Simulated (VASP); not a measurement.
Write the native input for VASP 6.6.1 that does the following.

- Task: single point
- Functional: PBE
- Potentials or basis: VASP PAW PBE potentials, release 64 (K_sv, I)
- Cutoff: 520 eV
- k mesh: 8 × 8 × 8
- Occupations: fermi-dirac, width 0.01 eV
- Spin: non-collinear spin, zero start, spin-orbit coupling
- Starting moments: [[0.0, 0.0, 0.0], [0.0, 0.0, 0.0]] μB
- Dipole correction: no
- Further INCAR settings: ALGO = Normal; EDIFF = 1e-06; NBANDS = 28

The structure of KI lies in POSCAR:

```
KI
1.0
    0.0000000000      3.5245500000      3.5245500000
    3.5245500000      0.0000000000      3.5245500000
    3.5245500000      3.5245500000      0.0000000000
K I
1 1
Direct
    0.0000000000      0.0000000000      0.0000000000
    0.5000000000      0.5000000000      0.5000000000
```

One way to write it, as run:

INCAR

```
SYSTEM = KI
ALGO = Normal
EDIFF = 1E-6
ENCUT = 520
GGA = PE
GGA_COMPAT = .FALSE.
ISIF = 2
ISMEAR = -1
LASPH = .TRUE.
LCHARG = .TRUE.
LORBIT = 11
LORBMOM = .TRUE.
LREAL = .FALSE.
LSORBIT = .TRUE.
LVHAR = .TRUE.
LWAVE = .FALSE.
MAGMOM = 0 0 0 0 0 0
NBANDS = 28
NELM = 150
PREC = Accurate
SIGMA = 0.01
```

KPOINTS

```
k-points
0
G
  8 8 8
  0 0 0
```

Potentials or basis: VASP PAW PBE potentials, release 64 (K_sv, I).

The run is started by

```sh
$ cat potpaw_PBE.64/K_sv/POTCAR potpaw_PBE.64/I/POTCAR > POTCAR
$ mpirun -np 1 vasp_ncl > vasp.out
```

It gave:

```json
{"Pressure": "0.7 GPa", "Net moment": "0.00 μB per cell", "Valence electrons inside the program's atomic spheres": "K 7.56; I 4.35"}
```

Run time: 2.8 min on 1 thread of Intel(R) Xeon(R) Platinum 8488C (Sapphire Rapids), with other jobs on the host, peak memory 0.52 GiB.
